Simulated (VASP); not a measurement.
Set up this calculation in VASP 6.6.1, as the native input.

| Quantity | Value |
| --- | --- |
| Task | single point |
| Functional | LDA |
| Potentials or basis | VASP PAW LDA potentials, release 64 (C, O) |
| Cutoff | 600 eV |
| k mesh | 4 × 4 × 4 |
| Occupations | gaussian, width 0.1 eV |
| Spin | no spin polarisation |
| Dipole correction | no |
| Further INCAR settings | ALGO = Normal; EDIFF = 1e-06; NBANDS = 25 |

The structure of CO2 lies in POSCAR:

```
CO2
1.0
    4.2272127900      0.0000000000      0.0000000000
    0.0000000000      4.2272127900      0.0000000000
    0.0000000000      0.0000000000      4.6877715900
C O
2 4
Direct
    0.5000000000      0.5000000000      0.5000000000
    0.0000000000      0.0000000000      0.0000000000
    0.3048268600      0.6951731400      0.5000000000
    0.6951731400      0.3048268600      0.5000000000
    0.1951731400      0.1951731400      0.0000000000
    0.8048268600      0.8048268600      0.0000000000
```

These files were run (other wordings do the same):

INCAR

```
SYSTEM = CO2
ALGO = Normal ; EDIFF = 1E-6
ENCUT = 600 ; GGA_COMPAT = .False.
ISIF = 2 ; ISMEAR = 0
LASPH = .True. ; LCHARG = .False.
LREAL = .False. ; LWAVE = .False.
NBANDS = 25 ; NELM = 120
PREC = Accurate ; SIGMA = 0.1
```

KPOINTS

```
k-points
0
Gamma
  4 4 4
  0 0 0
```

Potentials or basis: VASP PAW LDA potentials, release 64 (C, O).

Run with:

```bash
$ cat potpaw_LDA.64/C/POTCAR potpaw_LDA.64/O/POTCAR > POTCAR
$ mpirun -np 1 vasp_std > vasp.out
```

It gave:

```yaml
Pressure: -1.2 GPa
Largest_force: 0.158 eV/Å
Band_gap_on_the_k_mesh: 6.26 eV (least direct gap 6.75 eV)
```

Wall time 30 s on 1 thread of Intel(R) Xeon(R) Processor (Emerald Rapids), on a shared host, peak memory 0.19 GiB.
